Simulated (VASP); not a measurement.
# Ti23O48 (a cell with a defect) in VASP: single point with PBEsol

Aim: the single point of Ti23O48 (a cell with a defect) with PBEsol.

Everything below comes from runs of VASP 6.6.1. Logs are shortened: lines on timing, memory, paths and dates and some standing lists are left out, and cuts for length are marked.

### 1 The cell of the first run

The cell holds a defect, 71 atoms: a = 9.183 Å, b = 9.183 Å, c = 8.817 Å, α = 90.00°, β = 90.00°, γ = 90.00°.

### 2 Single point, PBEsol

INCAR reads:

```
SYSTEM = Ti23O48
PREC     = Accurate       ! precision mode
ENCUT    = 520            ! plane-wave cutoff, eV
EDIFF    = 1E-6           ! SCF threshold, eV
ISMEAR   = -1             ! smearing method
SIGMA    = 0.05           ! smearing width, eV
LREAL    = Auto         
LASPH    = .TRUE.         ! aspherical terms in the spheres
NELM     = 120            ! most SCF steps
ALGO     = Normal         ! electronic algorithm
ISIF     = 2              ! what is computed and relaxed
LWAVE    = .FALSE.        ! write WAVECAR
LCHARG   = .TRUE.         ! write CHGCAR
GGA      = PS             ! functional
LELF     = .TRUE.         ! ELF
LVHAR    = .TRUE.       
NBANDS   = 323            ! bands
NELECT   = 568.0        
ISYM     = 0            
GGA_COMPAT= .FALSE.
```

KPOINTS reads:

```
Automatic mesh
0
Gamma
  1 1 1
  0.25 0.25 0.25
```

POSCAR reads:

```
Ti23O48
1.0
    9.1828280000      0.0000000000      0.0000000000
    0.0000000000      9.1828280000      0.0000000000
    0.0000000000      0.0000000000      8.8166120000
Ti O
23 48
Direct
    0.9999750000      0.9997450000      0.0064950000
    0.0001290000      0.9998740000      0.3398700000
    0.0001950000      0.0000860000      0.6728210000
    0.0005180000      0.5005590000      0.0004760000
    0.0001450000      0.4994610000      0.3342090000
    0.9996510000      0.4995140000      0.6679610000
    0.5004330000      0.0005460000      0.0004680000
    0.5002110000      0.9995560000      0.3341880000
    0.4997480000      0.9994980000      0.6679560000
    0.4995680000      0.4994920000      0.0119250000
    0.5005660000      0.5004550000      0.6548310000
    0.2557450000      0.2554430000      0.1731670000
    0.2562250000      0.2557020000      0.4965420000
    0.2462550000      0.2462700000      0.8344700000
    0.2559730000      0.7450080000      0.1679030000
    0.2548880000      0.7436820000      0.5009710000
    0.2554410000      0.7448450000      0.8344070000
    0.7451980000      0.2557750000      0.1677770000
    0.7437820000      0.2547740000      0.5009380000
    0.7449110000      0.2553670000      0.8344300000
    0.7439710000      0.7436380000      0.1713350000
    0.7448160000      0.7443130000      0.4946680000
    0.7537890000      0.7537930000      0.8332750000
    0.1522990000      0.1520820000      0.9982420000
    0.1514810000      0.1512180000      0.3329760000
    0.1527610000      0.1524600000      0.6680790000
    0.1459570000      0.6548740000      0.9977980000
    0.1508150000      0.6518390000      0.3330660000
    0.1460320000      0.6547820000      0.6685780000
    0.6550520000      0.1457680000      0.9978060000
    0.6521470000      0.1505030000      0.3330960000
    0.6549800000      0.1458520000      0.6685760000
    0.6529760000      0.6527390000      0.9993640000
    0.6576640000      0.6574230000      0.3335570000
    0.6530640000      0.6528140000      0.6672450000
    0.3470840000      0.3468110000      0.9994780000
    0.3425330000      0.3423020000      0.3338260000
    0.3472490000      0.3470220000      0.6673980000
    0.3449630000      0.8539390000      0.9978110000
    0.3480650000      0.8491550000      0.3333580000
    0.3451330000      0.8538490000      0.6685280000
    0.8541420000      0.3447540000      0.9978020000
    0.8494580000      0.3477470000      0.3334070000
    0.8540100000      0.3449390000      0.6685270000
    0.8476170000      0.8473640000      0.9986010000
    0.8487020000      0.8484260000      0.3330250000
    0.8476680000      0.8473950000      0.6683640000
    0.0984480000      0.4036500000      0.1665900000
    0.0983930000      0.4035770000      0.4998380000
    0.1002880000      0.4047940000      0.8332400000
    0.0973350000      0.9025520000      0.1657470000
    0.0972670000      0.9027340000      0.5006700000
    0.0976270000      0.9022180000      0.8329280000
    0.6069770000      0.3929640000      0.1465680000
    0.6067140000      0.3931060000      0.5193280000
    0.6000560000      0.3998690000      0.8331730000
    0.5962230000      0.9014570000      0.1666410000
    0.5964480000      0.9016470000      0.4998670000
    0.5951390000      0.8996250000      0.8332680000
    0.4039190000      0.0982170000      0.1666870000
    0.4038760000      0.0981270000      0.4997590000
    0.4050240000      0.1000940000      0.8332370000
    0.3932240000      0.6067130000      0.1466150000
    0.3932900000      0.6065550000      0.5194380000
    0.4001070000      0.5998060000      0.8332190000
    0.9028300000      0.0970390000      0.1657660000
    0.9030340000      0.0969640000      0.5007280000
    0.9024980000      0.0973700000      0.8329200000
    0.9016790000      0.5959440000      0.1667310000
    0.9019340000      0.5961690000      0.4997890000
    0.8998080000      0.5949080000      0.8332660000
```

Potentials or basis: VASP PAW PBE potentials, release 64 (Ti_sv, O).

On the command line:

```console
$ cat potpaw_PBE.64/Ti_sv/POTCAR potpaw_PBE.64/O/POTCAR > POTCAR
$ mpirun -np 1 vasp_std > vasp.out
```

OUTCAR:

```text
SYSTEM = Ti23O48
   PREC = Accurate
   ENCUT = 520
   EDIFF = 1E-6
   ISMEAR = -1
   LREAL = Auto
   LASPH = .TRUE.
   NELM = 120
   ISIF = 2
   GGA = PS
   NELECT = 568.0
   ISYM = 0

 ion  position               nearest neighbor table
   1  1.000  1.000  0.006-  66 1.89  51 1.89  24 1.98  45 1.98  68 1.99  53 1.99
   2  0.000  1.000  0.340-  67 1.90  52 1.90  25 1.97  46 1.97  66 1.99  51 1.99
   3  0.000  0.000  0.673-  68 1.90  53 1.90  67 1.97  52 1.97  26 1.98  47 1.98
   4  0.001  0.501  0.000-  69 1.93  48 1.94  71 1.94  50 1.95  27 1.95  42 1.96
   5  0.000  0.499  0.334-  49 1.93  70 1.93  48 1.94  69 1.94  43 1.96  28 1.97
   6  1.000  0.500  0.668-  71 1.93  50 1.93  70 1.95  49 1.95  44 1.95  29 1.96
   7  0.500  0.001  0.000-  60 1.93  57 1.94  62 1.94  59 1.95  30 1.95  39 1.96
   8  0.500  1.000  0.334-  58 1.93  61 1.93  57 1.94  60 1.95  40 1.96  31 1.97
   9  0.500  0.999  0.668-  59 1.93  62 1.93  58 1.95  61 1.95  41 1.95  32 1.96
  10  0.500  0.499  0.012-  63 1.83  54 1.83  36 1.98  33 1.99  65 2.04  56 2.04
  11  0.501  0.500  0.655-  64 1.83  55 1.83  35 1.98  38 1.99  65 2.04  56 2.04
  12  0.256  0.255  0.173-  37 1.81  36 1.94  25 1.95  60 1.98  48 1.99  24 2.04  13 2.85
  13  0.256  0.256  0.497-  37 1.82  38 1.92  25 1.98  61 1.98  49 1.99  26 2.02  12 2.85
  14  0.246  0.246  0.834-  24 1.89  26 1.91  36 1.96  38 1.97  50 1.98  62 1.98
  15  0.256  0.745  0.168-  63 1.80  40 1.94  28 1.95  39 1.98  27 1.99  51 2.05
  16  0.255  0.744  0.501-  64 1.80  28 1.95  29 1.96  40 1.96  41 1.97  52 2.06
  17  0.255  0.745  0.834-  65 1.88  39 1.94  27 1.94  41 1.95  29 1.96  53 2.05
[... 40 lines left out ...]
  58  0.596  0.902  0.500-   8 1.93   9 1.95  22 1.99
  59  0.595  0.900  0.833-   9 1.93   7 1.95  23 1.98
  60  0.404  0.098  0.167-   7 1.93   8 1.95  12 1.98
  61  0.404  0.098  0.500-   8 1.93   9 1.95  13 1.98
  62  0.405  0.100  0.833-   9 1.93   7 1.94  14 1.98
  63  0.393  0.607  0.147-  15 1.80  10 1.83
  64  0.393  0.607  0.519-  16 1.80  11 1.83
  65  0.400  0.600  0.833-  17 1.88  11 2.04  10 2.04
  66  0.903  0.097  0.166-   1 1.89   2 1.99  18 2.05
  67  0.903  0.097  0.501-   2 1.90   3 1.97  19 2.06
  68  0.902  0.097  0.833-   3 1.90   1 1.99  20 2.05
  69  0.902  0.596  0.167-   4 1.93   5 1.94  21 1.98
  70  0.902  0.596  0.500-   5 1.93   6 1.95  22 1.98
  71  0.900  0.595  0.833-   6 1.93   4 1.94  23 1.98

IMPORTANT INFORMATION: All symmetrisations will be switched off!
NOSYMM: (Re-)initialisation of all symmetry stuff for point group C_1.

----------------------------------------------------------------------------------------

                                     Primitive cell

  volume of cell :     743.4549

  direct lattice vectors                    reciprocal lattice vectors
     9.182828000  0.000000000  0.000000000     0.108898914  0.000000000  0.000000000
     0.000000000  9.182828000  0.000000000     0.000000000  0.108898914  0.000000000
     0.000000000  0.000000000  8.816612000     0.000000000  0.000000000  0.113422253

  length of vectors
     9.182828000  9.182828000  8.816612000     0.108898914  0.108898914  0.113422253

  position of ions in fractional coordinates (direct lattice)
     0.999975000  0.999745000  0.006495000
     0.000129000  0.999874000  0.339870000
     0.000195000  0.000086000  0.672821000
     0.000518000  0.500559000  0.000476000
     0.000145000  0.499461000  0.334209000
     0.999651000  0.499514000  0.667961000
[... 63 lines left out ...]
     0.901934000  0.596169000  0.499789000
     0.899808000  0.594908000  0.833266000

  ion indices of the primitive-cell ions
   primitive index   ion index
                 1           1
                 2           2
                 3           3
                 4           4
                 5           5
                 6           6
[... 63 lines left out ...]
                70          70
                71          71

----------------------------------------------------------------------------------------

[... 26 lines left out ...]
  0.250000  0.250000  0.250000      2.000000
 -0.250000  0.250000  0.250000      2.000000
 -0.250000 -0.250000  0.250000      2.000000
  0.250000 -0.250000  0.250000      2.000000
   k-points           NKPTS =      4   k-points in BZ     NKDIM =      4   number of bands    NBANDS=    323
   number of dos      NEDOS =    301   number of ions     NIONS =     71
   total plane-waves  NPLWV = 343000
   dimension x,y,z NGX =    70 NGY =   70 NGZ =   70
   dimension x,y,z NGXF=   140 NGYF=  140 NGZF=  140
   ions per type =              23  48
   NGX,Y,Z   is equivalent  to a cutoff of  12.67, 12.67, 13.20 a.u.
   NGXF,Y,Z  is equivalent  to a cutoff of  25.35, 25.35, 26.40 a.u.
 SYSTEM =  Ti23O48
   PREC   = accura    normal or accurate (medium, high low for compatibility)
   ISTART =      0    job   : 0-new  1-cont  2-samecut
   ICHARG =      2    charge: 1-file 2-atom 10-const
   ISPIN  =      1    spin polarized calculation?
   LNONCOLLINEAR =      F non collinear calculations
   LSORBIT =      F    spin-orbit coupling
   LASPH  =      T    aspherical Exc in radial PAW
   ENCUT  =  520.0 eV  38.22 Ry    6.18 a.u.  17.07 17.07 16.39*2*pi/ulx,y,z
   NELM   =    120;   NELMIN=  2; NELMDL= -5     # of ELM steps
   EDIFF  = 0.1E-05   stopping-criterion for ELM
   LREAL  =      T    real-space projection
   EDIFFG = 0.1E-04   stopping-criterion for IOM
   NSW    =      0    number of steps for IOM
   IBRION =     -1    ionic relax: 0-MD 1-quasi-New 2-CG
   NFREE  =      0    steps in history (QN), initial steepest desc. (CG)
   ISIF   =      2    stress and relaxation
   ISYM   =      0    0-nonsym 1-usesym 2-fastsym
   POTIM  = 0.5000    time-step for ionic-motion
   TEBEG  =    0.0;   TEEND  =   0.0 temperature during run
   PSTRESS=    0.0 pullay stress
   NELECT =     568.0000    total number of electrons
   NUPDOWN=      -1.0000    fix difference up-down
   EMIN   =  10.00;   EMAX   =-10.00  energy-range for DOS
   EFERMI =   0.00;   METHOD = LEGACY
   ISMEAR =    -1;   SIGMA  =   0.05  broadening in eV -4-tet -1-fermi 0-gaus
   EFERMI_NEDOS =   21; number of points for ismear=-14 and -15
   IALGO  =     38    algorithm
   IMIX   =      4    mixing-type and parameters
     AMIX     =   0.40;   BMIX     =  1.00
     AMIX_MAG =   1.60;   BMIX_MAG =  1.00
  volume/ion in A,a.u.               =      10.47        70.66
  Fermi-wavevector in a.u.,A,eV,Ry     =   1.496601  2.828166 30.474532  2.239815
  Thomas-Fermi vector in A             =   2.608597
   LORBIT       =      0    0 simple, 1 ext, 2 COOP (PROOUT), +10 PAW based schemes
   GGA     = PS    functional components
   LHFCALC =     F    Hartree Fock is set to
   AEXX    =    0.0000 exact exchange contribution
   IVDW    =     0    specifies the selected vdW correction
   LEPSILON=     F    determine dielectric tensor
   LRPA    =     F    only Hartree local field effects (RPA)
 non-spin polarized calculation
  energy-cutoff  :      520.00
  volume of cell :      743.45
 maximum number of plane-waves:     20027
 NGX is ok and might be reduce to    70

 number of electron     567.9999955 magnetization

 Free energy of the ion-electron system (eV)
  ---------------------------------------------------
  ext. energy  EPLUGINS =         0.00000000
  ---------------------------------------------------
  free energy    TOTEN  =      -633.46579245 eV

  energy without entropy =     -633.46579245  energy(sigma->0) =     -633.46579245

 E-fermi :   5.4107     XC(G=0): -11.6610

 val. band max:        4.3900137055   @ k =  -0.2500  -0.2500   0.2500
 cond. band min:       6.4303649622   @ k =   0.2500   0.2500   0.2500
 fundamental gap:      2.0403512568
 Fermi energy:         5.4106878853

 k-point     1 :       0.2500    0.2500    0.2500
  band No.  band energies     occupation
      1     -52.2582      2.00000
      2     -52.2578      2.00000
      3     -52.2040      2.00000
      4     -52.2037      2.00000
      5     -52.1807      2.00000
      6     -52.1805      2.00000
[... 1185 lines left out ...]
    295       6.9599      0.00000
    296       6.9665      0.00000
 [bands above 296 left out]

------------------------ aborting loop because EDIFF is reached ----------------------------------------

  FORCE on cell =-STRESS in cart. coord.  units (eV):
  Direction    XX          YY          ZZ          XY          YZ          ZX
  --------------------------------------------------------------------------------------
  -------------------------------------------------------------------------------------
  Total       52.2915733     52.2907650     48.4671451     -2.4639381      0.0911842      0.0485300
  in kB      112.6905925    112.6888506    104.4487850     -5.3098926      0.1965060      0.1045842
  external PRESSURE =     109.9427427 kB  Pullay stress =       0.0000000 kB

 VOLUME and BASIS-vectors are now :
 -----------------------------------------------------------------------------
  energy-cutoff  :      520.00
  volume of cell :      743.45
      direct lattice vectors                 reciprocal lattice vectors
     9.182828000  0.000000000  0.000000000     0.108898914  0.000000000  0.000000000
     0.000000000  9.182828000  0.000000000     0.000000000  0.108898914  0.000000000
     0.000000000  0.000000000  8.816612000     0.000000000  0.000000000  0.113422253

 POSITION                                       TOTAL-FORCE (eV/Angst)
 -----------------------------------------------------------------------------------
      9.18260      9.18049      0.05726        -0.002141      0.005384     -0.005307
      0.00118      9.18167      2.99650        -0.006652      0.000148     -0.002303
      0.00179      0.00079      5.93200         0.009835      0.004947     -0.042990
      0.00476      4.59655      0.00420        -0.006727     -0.010427     -0.007659
      0.00133      4.58646      2.94659         0.005156      0.004064      0.006091
      9.17962      4.58695      5.88915         0.005842      0.006236     -0.003555
[... 63 lines left out ...]
      8.28230      5.47452      4.40645        -0.030724      0.008228     -0.004603
      8.26278      5.46294      7.34658         0.004339      0.026988      0.006770
 -----------------------------------------------------------------------------------
    total drift:                                0.034173      0.044114      0.087878

  FREE ENERGIE OF THE ION-ELECTRON SYSTEM (eV)
  ---------------------------------------------------
  free  energy   TOTEN  =      -633.4657924528 eV

  energy  without entropy=     -633.4657924473  energy(sigma->0) =     -633.46579245
```

Wall time 69 min (1 thread of Oxide Virtual Turin-like, shared host); peak memory 1 GiB.

Results:

```
Free energy   : -633.4658 eV
Largest force : 0.108 eV/Å
```

Forces on the atoms (eV/Å):
```
Ti  -0.002  0.005 -0.005
Ti  -0.007  0.000 -0.002
Ti   0.010  0.005 -0.043
Ti  -0.007 -0.010 -0.008
Ti   0.005  0.004  0.006
Ti   0.006  0.006 -0.004
Ti  -0.005 -0.008 -0.008
Ti   0.002  0.003  0.005
Ti   0.007  0.009 -0.004
Ti   0.015  0.006 -0.089
Ti  -0.012 -0.013  0.044
Ti  -0.030 -0.033 -0.083
Ti  -0.026 -0.023  0.040
Ti   0.019  0.017  0.011
Ti  -0.065  0.047 -0.039
Ti  -0.054  0.066  0.016
Ti  -0.029  0.033 -0.042
Ti   0.048 -0.062 -0.035
Ti   0.067 -0.053  0.021
Ti   0.039 -0.036 -0.042
Ti   0.031  0.038 -0.051
Ti   0.029  0.035  0.087
Ti  -0.016 -0.015  0.014
O   -0.009 -0.011  0.012
O   -0.010 -0.010  0.006
O   -0.018 -0.017 -0.020
O   -0.012 -0.012  0.014
O   -0.023 -0.017  0.011
O   -0.011 -0.009  0.012
O   -0.007 -0.013  0.013
O   -0.017 -0.023  0.007
O   -0.008 -0.013  0.010
O   -0.026 -0.026 -0.045
O   -0.077 -0.076 -0.007
O   -0.019 -0.019  0.024
O    0.016  0.017 -0.034
O    0.070  0.071  0.004
O    0.026  0.025  0.032
O    0.022  0.021  0.005
O    0.016  0.017  0.013
O    0.003  0.003  0.004
O    0.023  0.019  0.005
O    0.018  0.017  0.009
O    0.007  0.002  0.001
O    0.016  0.017 -0.007
O    0.012  0.012 -0.003
O    0.013  0.013 -0.037
O    0.027 -0.009  0.010
O    0.023 -0.010  0.000
O   -0.005 -0.029  0.009
O    0.038 -0.038  0.026
O    0.031 -0.035 -0.008
O    0.029 -0.027  0.024
O   -0.033  0.032  0.076
O   -0.051  0.052 -0.051
O   -0.029  0.029 -0.003
O    0.006 -0.027  0.005
O    0.009 -0.032 -0.005
O    0.027  0.004  0.009
O   -0.009  0.026  0.011
O   -0.011  0.023  0.000
O   -0.031 -0.004  0.006
O    0.026 -0.028  0.080
O    0.055 -0.053 -0.052
O    0.026 -0.025 -0.005
O   -0.039  0.038  0.026
O   -0.038  0.035 -0.010
O   -0.028  0.029  0.023
O   -0.025  0.004  0.007
O   -0.031  0.008 -0.005
O    0.004  0.027  0.007
```

Caveat: the cell carries a net charge on a neutralising background, which shifts energy and pressure; the cell is charged against a uniform background, so pressure and absolute levels hang on convention; the PAW data sets were made with another functional, which shifts forces and pressure a little.
